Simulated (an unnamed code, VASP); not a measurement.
## Two plane-wave programs on La2O3

```xyz
5
Lattice="4.0176 0.0000 0.0000 -2.0088 3.4793 0.0000 0.0000 0.0000 6.3102" Properties=species:S:1:pos:R:3 pbc="T T T"
La    0.0000    2.3196    1.5611
La    2.0088    1.1598    4.7491
O     0.0000    0.0000    0.0000
O     0.0000    2.3196    4.0719
O     2.0088    1.1598    2.2383
```

Alike in both runs: task single point; functional PBE; k mesh 6 × 6 × 4; no spin polarisation.

```csv
,VASP,unnamed code
version,VASP 6.6.1,unnamed code
potentials or method,"VASP PAW PBE potentials, release 64 (La, O)","plane waves, PAW"
plane-wave cutoff (eV),520,420
occupations,"gaussian, width 0.01 eV",fixed
valence electrons in the cell,40,40
```

VASP gave:

| Item | Value |
| --- | --- |
| gap on the k mesh at the Fermi level (eV) | 3.75 |
| pressure (GPa) | -6.9 |
| traceless stress, the component that is largest in VASP (GPa) | 1.14 |
| rms of the force components (eV/Å) | 0.149 |

Problem. Which values does the unnamed code return?

Solution. gap on the k mesh at the Fermi level (eV): 3.73; pressure (GPa): -6.6; traceless stress, the component that is largest in VASP (GPa): 1.11; rms of the force components (eV/Å): 0.145.

Atom by atom the forces differ by 0.004 eV/Å (rms over components).

Neither program's run includes spin-orbit coupling.

Cost of the runs:

- unnamed code: 1.7 s of wall time on 2 threads of an Arm Neoverse V2, started by `dft run input.yaml --threads 2 --pin off --max-ram 3686MiB --backend cpu --events-out ev --progress --plain --runs-dir out`.

Each run was timed once on a host shared with other jobs, which can slow it. A time includes anything else that the run computed. The unnamed code was a development build.
